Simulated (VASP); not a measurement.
Input of a VASP 6.6.1 run:

POSCAR

```
Si2W
1.0
   -1.5328158873      1.5328158873      3.7684392835
    1.5328158873     -1.5328158873      3.7684392835
    1.5328158873      1.5328158873     -3.7684392835
W Si
1 2
Direct
    0.0000000000      0.0000000000      0.0000000000
    0.3328154422      0.3328154422      0.0000000000
   -0.3328154422     -0.3328154422      0.0000000000
```

The input INCAR.step1:

```
SYSTEM = Si2W
PREC     = Accurate       ! precision mode
ENCUT    = 520            ! plane-wave cutoff, eV
ISMEAR   = -4             ! smearing method
SIGMA    = 0.1            ! smearing width, eV
LREAL    = .FALSE.        ! projectors in reciprocal space
LASPH    = .TRUE.         ! aspherical terms in the spheres
NELM     = 80             ! most SCF steps
NBANDS   = 18             ! bands
GGA      = PE             ! functional
ALGO     = Normal         ! electronic algorithm
EDIFF    = 1E-4           ! SCF threshold, eV
LWAVE    = .TRUE.         ! write WAVECAR
LCHARG   = .FALSE.        ! write CHGCAR
```

File INCAR.step2:

```
SYSTEM = Si2W
PREC     = Accurate       ! precision mode
ENCUT    = 520            ! plane-wave cutoff, eV
EDIFF    = 1E-6           ! SCF threshold, eV
ISMEAR   = -4             ! smearing method
SIGMA    = 0.1            ! smearing width, eV
LREAL    = .FALSE.        ! projectors in reciprocal space
LASPH    = .TRUE.         ! aspherical terms in the spheres
NELM     = 80             ! most SCF steps
ALGO     = Normal         ! electronic algorithm
ISIF     = 2              ! what is computed and relaxed
LWAVE    = .FALSE.        ! write WAVECAR
LCHARG   = .TRUE.         ! write CHGCAR
METAGGA  = R2SCAN         ! meta-GGA
LMIXTAU  = .TRUE.       
LELF     = .TRUE.         ! ELF
LVHAR    = .TRUE.       
NBANDS   = 18             ! bands
ISTART   = 1
```

The input KPOINTS:

```
Automatic mesh
0
G
  14 14 14
  0 0 0
```

Potentials or basis: VASP PAW PBE potentials, release 64 (W_sv, Si).

Launch:

```bash
$ cat potpaw_PBE.64/W_sv/POTCAR potpaw_PBE.64/Si/POTCAR > POTCAR
$ cp INCAR.step1 INCAR
$ mpirun -np 1 vasp_std > vasp.out
$ cp INCAR.step2 INCAR
$ mpirun -np 1 vasp_std > vasp.out
```

Q: What does it give for the band gap on the k mesh?

A: Zero (bands 11 and 12 overlap by 1.67 eV).

Q: What does it give for the largest force?

A: 0.012 eV/Å.

Q: What does it give for the pressure?

A: 39.7 GPa.

Forces on the atoms (eV/Å):
```
W    0.000  0.000  0.000
Si   0.000  0.000  0.012
Si   0.000  0.000 -0.012
```

Caveat: the cell stands under pressure; the PAW data sets were made with another functional, which shifts forces and pressure a little; spin-orbit coupling is left out, which moves the levels of the heavy elements; tetrahedron occupations give inexact forces and stress in metals.

Time and hardware: the r2SCAN single point behind this (3 atoms in its input) took 4.1 min (wall time) on one MPI rank of Intel Xeon 6975P-C (Granite Rapids). The host was shared with other jobs, which can slow a run.
